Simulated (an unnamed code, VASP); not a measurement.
CdSe in VASP and in the unnamed code

```xyz
2
Lattice="0.0000 3.0500 3.0500 3.0500 0.0000 3.0500 3.0500 3.0500 0.0000" Properties=species:S:1:pos:R:3 pbc="T T T"
Cd    0.0000    0.0000    0.0000
Se    1.5250    1.5250    1.5250
```

Alike in both runs: task single point; functional LDA; k mesh 6 × 6 × 6; occupations gaussian, width 0.1 eV; no spin polarisation.

|  | VASP | unnamed code |
| --- | --- | --- |
| version | VASP 6.6.1 | unnamed code |
| potentials or method | VASP PAW LDA potentials, release 64 (Cd, Se), cutoff 500 eV | scalar-relativistic, plane waves, PAW |
| valence electrons in the cell | 18 | 36 |

|  | VASP | unnamed code | unnamed code less VASP |
| --- | --- | --- | --- |
| gap on the k mesh at the Fermi level (eV) | 0.34 | 0.31 | -0.031 |
| least direct gap on the mesh (eV) | 0.34 | 0.31 | -0.031 |
| pressure (GPa) | -2.0 | -2.4 | -0.40 |

LDA's correlation is that of Perdew and Zunger in VASP and of Perdew and Wang (1992) in the unnamed code. VASP's potentials hold 18 valence electrons a cell and the unnamed code's 36, so a difference there can come from the potentials and not from the codes.

Run times:

|  | VASP | unnamed code |
| --- | --- | --- |
| wall time | not given | 0.44 s |
| run on | 1 core | 4 threads |
| processor | Intel Xeon 6975P-C (Granite Rapids) | Intel Xeon 6975P-C (Granite Rapids) |
| launch command | `mpirun -np 1 vasp_std > vasp.out` | `dft run input.yaml --threads 4 --pin off --max-ram 10240MiB --backend cpu --events-out ev --progress --plain --runs-dir out` |

Each run was timed once on a shared host, so it is rough. A time includes anything else that the run computed. The unnamed code was a development build.
